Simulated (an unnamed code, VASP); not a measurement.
## One calculation of Na, two programs

File INCAR:

```
  PREC = Accurate
  ENCUT = 520
  EDIFF = 1E-7
  ISMEAR = -1
  SIGMA = 0.1
  LREAL = F
  LASPH = T
  NELM = 100
  ALGO = Normal
  ISIF = 2
  LWAVE = F
  LCHARG = F
  GGA = PE
  NBANDS = 22
```

Contents of KPOINTS:

```
Automatic mesh
0
Gamma
  11 11 3
```

The input POSCAR:

```
Na
1.0
    3.6465217825      0.0000000000      0.0000000000
   -1.8232608913      3.1579804991      0.0000000000
    0.0000000000      0.0000000000     11.8458678763
Na
4
Direct
    0.0000000000      0.0000000000      1.0000000000
    0.0000000000      0.0000000000      0.5000000000
    0.3333333333      0.6666666667      0.2500000000
    0.6666666667      0.3333333333      0.7500000000
```

Input for the unnamed code:

```yaml
crystal:
  lattice:
    - [3.6465217825, 0.0, 0.0]
    - [-1.8232608913, 3.1579804991, 0.0]
    - [0.0, 0.0, 11.8458678763]
  atoms:
    - { symbol: Na, position: [0.0, 0.0, 1.0] }
    - { symbol: Na, position: [0.0, 0.0, 0.5] }
    - { symbol: Na, position: [0.3333333333, 0.6666666667, 0.25] }
    - { symbol: Na, position: [0.6666666667, 0.3333333333, 0.75] }
hamiltonian:
  xc: pbe
  pseudopotentials:
    kind: paw
    paw:
      Na: "pseudopotentials/Na.paw"
basis:
  ecutwfc: 420
  fft_grid_basis: typed
kpoints:
  mp_grid: { grid: [11, 11, 3], shift: [0, 0, 0] }
magnetization:
  spin_polarized: false
scf:
  occupations: { method: fermi_dirac, width: 0.1 }
  lower_state_search: "off"
output:
  stress: true
  write_density: true
  write_potential: true
  elf: true
  volumetric_format: npy
```

Alike in both runs: task single point; functional PBE; k mesh 11 × 11 × 3; occupations fermi-dirac, width 0.1 eV; no spin polarisation.

|  | VASP | unnamed code |
| --- | --- | --- |
| version | VASP 6.6.1 | unnamed code |
| potentials or method | VASP PAW PBE potentials, release 64 (Na_pv) | plane waves (420 eV) with PAW, scalar-relativistic |
| plane-wave cutoff (eV) | 520 | 420 |
| valence electrons in the cell | 28 | 36 |

|  | VASP | unnamed code | unnamed code less VASP |
| --- | --- | --- | --- |
| pressure (GPa) | 0.8 | 0.8 | 0.00 |
| traceless stress, the component that is largest in VASP (GPa) | 0.17 | 0.17 | +0.003 |

VASP's potentials hold 28 valence electrons a cell and the unnamed code's 36, so a difference there can come from the potentials and not from the codes.

Cost of the runs:

- unnamed code: 8.3 s of wall time on 1 thread of an Intel Xeon Platinum 8259CL (Skylake/Cascade Lake), started by `dft run input.yaml --threads 1 --pin off --max-ram 3584MiB --backend cpu --events-out ev --progress --plain --runs-dir out`.

Each time is that of a single run on a shared host, so it is rough. A time includes anything else that the run computed. The unnamed code was a development build.
